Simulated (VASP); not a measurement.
# Si (P6/mmm) in VASP: notebook

Si is run at these levels: r2SCAN; tasks: single point.

All numbers are computed with VASP 6.6.1; they aren't measurements. Logs are shortened: lines on timing, memory, paths and dates and some standing lists are left out, and cuts for length are marked.

### 1 The cell of the first run

It takes space group P6/mmm (No. 191, hexagonal). The conventional cell has a = 2.513 Å, b = 2.513 Å, c = 2.387 Å, α = 90.00°, β = 90.00°, γ = 120.00°. Within 3.2 Å of Si (site symmetry 6/mmm) lie 8 Si at 2.39 to 2.51 Å.

This isn't the form of Si at room conditions, which is diamond.

### 2 Single point, r2SCAN

File POSCAR:

```
Si
1.0
    2.5134514779      0.0000000000      0.0000000000
   -1.2567257389      2.1767128310      0.0000000000
    0.0000000000      0.0000000000      2.3868266427
Si
1
Direct
    0.0000000000      0.0000000000      0.0000000000
```

File INCAR.step1:

```
SYSTEM = Si
ALGO = Normal
EDIFF = 1E-5
ENCUT = 550
GGA = PE
GGA_COMPAT = .False.
ISMEAR = 1
LASPH = .True.
LCHARG = .False.
LREAL = .False.
LWAVE = .True.
NBANDS = 8
NELM = 120
PREC = Accurate
SIGMA = 0.1
```

File INCAR.step2:

```
SYSTEM = Si
ALGO = Normal
EDIFF = 1E-6
ENCUT = 550
GGA_COMPAT = .False.
ISIF = 2
ISMEAR = 1
ISTART = 1
LASPH = .True.
LCHARG = .False.
LMIXTAU = .True.
LREAL = .False.
LWAVE = .False.
METAGGA = R2SCAN
NBANDS = 8
NELM = 120
PREC = Accurate
SIGMA = 0.1
```

File KPOINTS:

```
k-points
0
Gamma
  13 13 12
  0 0 0
```

Potentials or basis: VASP PAW PBE potentials, release 64 (Si).

On the command line:

```
> cat potpaw_PBE.64/Si/POTCAR > POTCAR
> cp INCAR.step1 INCAR
> mpirun -np 1 vasp_std > vasp.out
> cp INCAR.step2 INCAR
> mpirun -np 1 vasp_std > vasp.out
```

OUTCAR:

```text
SYSTEM = Si
   EDIFF = 1E-6
   ENCUT = 550
   ISIF = 2
   ISMEAR = 1
   ISTART = 1
   LASPH = .True.
   LREAL = .False.
   METAGGA = R2SCAN
   NELM = 120
   PREC = Accurate

 ion  position               nearest neighbor table
   1  0.000  0.000  0.000-

  LATTYP: Found a hexagonal cell.
 ALAT       =     2.5134514779
 C/A-ratio  =     0.9496211340

  Lattice vectors:

 A1 = (   2.5134514779,   0.0000000000,   0.0000000000)
 A2 = (  -1.2567257389,   2.1767128310,   0.0000000000)
 A3 = (   0.0000000000,   0.0000000000,   2.3868266427)

Analysis of symmetry for initial positions (statically):
=====================================================================
 Subroutine PRICEL returns:
 Original cell was already a primitive cell.

 Routine SETGRP: Setting up the symmetry group for a
 hexagonal supercell.

 Subroutine GETGRP returns: Found 24 space group operations
 (whereof 24 operations were pure point group operations)
 out of a pool of 24 trial point group operations.

The static configuration has the point symmetry D_6h.

Analysis of symmetry for dynamics (positions and initial velocities):
=====================================================================
 Subroutine PRICEL returns:
 Original cell was already a primitive cell.

 Routine SETGRP: Setting up the symmetry group for a
 hexagonal supercell.

 Subroutine GETGRP returns: Found 24 space group operations
 (whereof 24 operations were pure point group operations)
 out of a pool of 24 trial point group operations.

The dynamic configuration has the point symmetry D_6h.

 Subroutine INISYM returns: Found 24 space group operations
 (whereof 24 operations are pure point group operations),
 and found     1 'primitive' translations

----------------------------------------------------------------------------------------

                                     Primitive cell

  volume of cell :      13.0585

  direct lattice vectors                    reciprocal lattice vectors
     2.513451478  0.000000000  0.000000000     0.397859282  0.229704163  0.000000000
    -1.256725739  2.176712831  0.000000000     0.000000000  0.459408327  0.000000000
     0.000000000  0.000000000  2.386826643     0.000000000  0.000000000  0.418966330

  length of vectors
     2.513451478  2.513451478  2.386826643     0.459408327  0.459408327  0.418966330

[... 79 lines left out ...]
   LREAL  =      F    real-space projection
   EDIFFG = 0.1E-04   stopping-criterion for IOM
   NSW    =      0    number of steps for IOM
   IBRION =     -1    ionic relax: 0-MD 1-quasi-New 2-CG
   NFREE  =      0    steps in history (QN), initial steepest desc. (CG)
   ISIF   =      2    stress and relaxation
   ISYM   =      2    0-nonsym 1-usesym 2-fastsym
   POTIM  = 0.5000    time-step for ionic-motion
   TEBEG  =    0.0;   TEEND  =   0.0 temperature during run
   PSTRESS=    0.0 pullay stress
   NELECT =       4.0000    total number of electrons
   NUPDOWN=      -1.0000    fix difference up-down
   EMIN   =  10.00;   EMAX   =-10.00  energy-range for DOS
   EFERMI =   0.00;   METHOD = LEGACY
   ISMEAR =     1;   SIGMA  =   0.10  broadening in eV -4-tet -1-fermi 0-gaus
   EFERMI_NEDOS =   21; number of points for ismear=-14 and -15
   IALGO  =     38    algorithm
   IMIX   =      4    mixing-type and parameters
     AMIX     =   0.40;   BMIX     =  1.00
     AMIX_MAG =   1.60;   BMIX_MAG =  1.00
  volume/ion in A,a.u.               =      13.06        88.12
  Fermi-wavevector in a.u.,A,eV,Ry     =   1.103563  2.085433 16.569887  1.217852
  Thomas-Fermi vector in A             =   2.240023
   LORBIT       =      0    0 simple, 1 ext, 2 COOP (PROOUT), +10 PAW based schemes
   METAGGA = R2SCAN    functional components
   LHFCALC =     F    Hartree Fock is set to
   AEXX    =    0.0000 exact exchange contribution
   IVDW    =     0    specifies the selected vdW correction
   LEPSILON=     F    determine dielectric tensor
   LRPA    =     F    only Hartree local field effects (RPA)
 non-spin polarized calculation
 Methfessel and Paxton  Order N= 1 SIGMA  =   0.10
  energy-cutoff  :      550.00
  volume of cell :       13.06
 maximum number of plane-waves:       405
 NGX is ok and might be reduce to    20

 number of electron       4.0000000 magnetization

 Free energy of the ion-electron system (eV)
  ---------------------------------------------------
  ext. energy  EPLUGINS =         0.00000000
  ---------------------------------------------------
  free energy    TOTEN  =        -8.22266100 eV

  energy without entropy =       -8.22190933  energy(sigma->0) =       -8.22241044

 E-fermi :  11.2777     XC(G=0): -12.1956

 val. band max:       11.2612886865   @ k =   0.2308   0.0769   0.2500
 cond. band min:      11.2789077094   @ k =   0.3846   0.0769   0.4167
 fundamental gap:      0.0176190229
 Fermi energy:        11.2777468585

 k-point     1 :       0.0000    0.0000    0.0000
  band No.  band energies     occupation
      1      -4.7693      2.00000
      2      19.1571      0.00000
      3      20.2890      0.00000
      4      23.9870      0.00000
      5      23.9870      0.00000
      6      24.9057      0.00000
      7      24.9057      0.00000
      8      30.8929      0.00000
[... 243 lines left out ...]
 k-point    24 :       0.1538    0.0000    0.0833
  band No.  band energies     occupation
      1      -3.8215      2.00000
      2      15.8261      0.00000
      3      18.5572      0.00000
      4      20.9744      0.00000
      5      22.7009      0.00000
      6      26.8560      0.00000
      7      29.4963      0.00000
      8      35.6295      0.00000

 [... further k-points ...]

------------------------ aborting loop because EDIFF is reached ----------------------------------------

  FORCE on cell =-STRESS in cart. coord.  units (eV):
  Direction    XX          YY          ZZ          XY          YZ          ZX
  --------------------------------------------------------------------------------------
  -------------------------------------------------------------------------------------
  Total        1.6173470      1.6173470      1.6342680      0.0000000      0.0000000     -0.0000000
  in kB      198.4363730    198.4363730    200.5124485      0.0000000      0.0000000     -0.0000000
  external PRESSURE =     199.1283982 kB  Pullay stress =       0.0000000 kB

 VOLUME and BASIS-vectors are now :
 -----------------------------------------------------------------------------
  energy-cutoff  :      550.00
  volume of cell :       13.06
      direct lattice vectors                 reciprocal lattice vectors
     2.513451478  0.000000000  0.000000000     0.397859282  0.229704163  0.000000000
    -1.256725739  2.176712831  0.000000000     0.000000000  0.459408327  0.000000000
     0.000000000  0.000000000  2.386826643     0.000000000  0.000000000  0.418966330

 POSITION                                       TOTAL-FORCE (eV/Angst)
 -----------------------------------------------------------------------------------
      0.00000      0.00000      0.00000         0.000000      0.000000      0.000000
 -----------------------------------------------------------------------------------
    total drift:                               -0.000000     -0.000000      0.000000

  FREE ENERGIE OF THE ION-ELECTRON SYSTEM (eV)
  ---------------------------------------------------
  free  energy   TOTEN  =        -8.2226610000 eV

  energy  without entropy=       -8.2219093315  energy(sigma->0) =       -8.22241044
```

OUTCAR.step1:

```text
SYSTEM = Si
   EDIFF = 1E-5
   ENCUT = 550
   GGA = PE
   ISMEAR = 1
   LASPH = .True.
[... 483 lines left out ...]
 -----------------------------------------------------------------------------------
      0.00000      0.00000      0.00000        -0.000000      0.000000      0.000000
 -----------------------------------------------------------------------------------
    total drift:                               -0.000000     -0.000000      0.000000

  FREE ENERGIE OF THE ION-ELECTRON SYSTEM (eV)
  ---------------------------------------------------
  free  energy   TOTEN  =        -4.9973405347 eV

  energy  without entropy=       -4.9971100497  energy(sigma->0) =       -4.99726371
```

OSZICAR.step1:

```text
N       E                     dE             d eps       ncg     rms          rms(c)
DAV:   1    -0.208332477603E+01   -0.20833E+01   -0.19866E+03  2568   0.408E+02
DAV:   2    -0.499229526181E+01   -0.29090E+01   -0.28048E+01  3472   0.329E+01
DAV:   3    -0.500829522003E+01   -0.16000E-01   -0.15989E-01  2608   0.261E+00
DAV:   4    -0.500831299589E+01   -0.17776E-04   -0.17776E-04  3968   0.939E-02
DAV:   5    -0.500831300476E+01   -0.88665E-08   -0.95180E-08  2600   0.105E-03    0.368E+00
DAV:   6    -0.500173684904E+01    0.65762E-02   -0.13488E-03  2896   0.198E-01    0.213E+00
DAV:   7    -0.499735643690E+01    0.43804E-02   -0.32783E-03  2784   0.324E-01    0.175E-01
DAV:   8    -0.499734381892E+01    0.12618E-04   -0.16672E-04  2992   0.721E-02    0.495E-02
DAV:   9    -0.499734053470E+01    0.32842E-05   -0.99410E-06  2296   0.186E-02
   1 F= -.49973405E+01 E0= -.49972637E+01  d E =-.230485E-03
```

Wall time 27 s (1 thread of Intel Xeon 8481C, shared host); peak memory 0.13 GiB.

Results:

| Property | Result |
| --- | --- |
| Free energy | -8.2227 eV |
| Pressure | 19.9 GPa |
| Band gap on the k mesh | zero (bands 2 and 3 overlap by 12.49 eV) |

Stress tensor (GPa, compression positive):
```
19.84  0.00  0.00
 0.00 19.84  0.00
 0.00  0.00 20.05
```

Caveat: the cell stands under pressure; the PAW data sets were made with another functional, which shifts forces and pressure a little.

### 3 Single point, r2SCAN

This run uses another cell than the first one, of 13.83 Å³/atom.

File POSCAR:

```
Si
1.0
    2.5640288238      0.0000000000      0.0000000000
   -1.2820144119      2.2205140974      0.0000000000
    0.0000000000      0.0000000000      2.4297219430
Si
1
Direct
    0.0000000000      0.0000000000      0.0000000000
```

File INCAR.step1:

```
SYSTEM = Si
  ALGO = Normal
  EDIFF = 1E-5
  ENCUT = 550
  GGA = PE
  GGA_COMPAT = .False.
  ISMEAR = 1
  LASPH = .True.
  LCHARG = .False.
  LREAL = .False.
  LWAVE = .True.
  NBANDS = 8
  NELM = 120
  PREC = Accurate
  SIGMA = 0.1
```

File INCAR.step2:

```
SYSTEM = Si
  ALGO = Normal
  EDIFF = 1E-6
  ENCUT = 550
  GGA_COMPAT = .False.
  ISIF = 2
  ISMEAR = 1
  ISTART = 1
  LASPH = .True.
  LCHARG = .False.
  LMIXTAU = .True.
  LREAL = .False.
  LWAVE = .False.
  METAGGA = R2SCAN
  NBANDS = 8
  NELM = 120
  PREC = Accurate
  SIGMA = 0.1
```

KPOINTS is that of step 2.

Potentials or basis: VASP PAW PBE potentials, release 64 (Si).

On the command line:

```
> cat potpaw_PBE.64/Si/POTCAR > POTCAR
> cp INCAR.step1 INCAR
> mpirun -np 1 vasp_std > vasp.out
> cp INCAR.step2 INCAR
> mpirun -np 1 vasp_std > vasp.out
```

Wall time 30 s (1 thread of Intel Xeon 8481C, shared host); peak memory 0.13 GiB.

The run converged. Its results:

```
Free energy            : -8.2936 eV
Pressure               : 9.9 GPa
Band gap on the k mesh : zero (bands 2 and 3 overlap by 12.19 eV)
```

Stress tensor (GPa, compression positive):
```
9.91 0.00 0.00
0.00 9.91 0.00
0.00 0.00 9.76
```

Levels at points of the mesh, in eV from the Fermi level:
```tsv
k point	band 1	band 2	band 3	band 4	band 5	band 6
(0.00, 0.00, 0.00)	-15.49	7.84	8.63	11.91	11.91	13.33
(0.00, 0.00, 0.50)	-10.11	-8.04	16.17	16.17	16.29	16.29
```

Caveat: the cell stands under pressure; the PAW data sets were made with another functional, which shifts forces and pressure a little.

The gap in the log of VASP goes by the Fermi energy; the results here count the filled bands.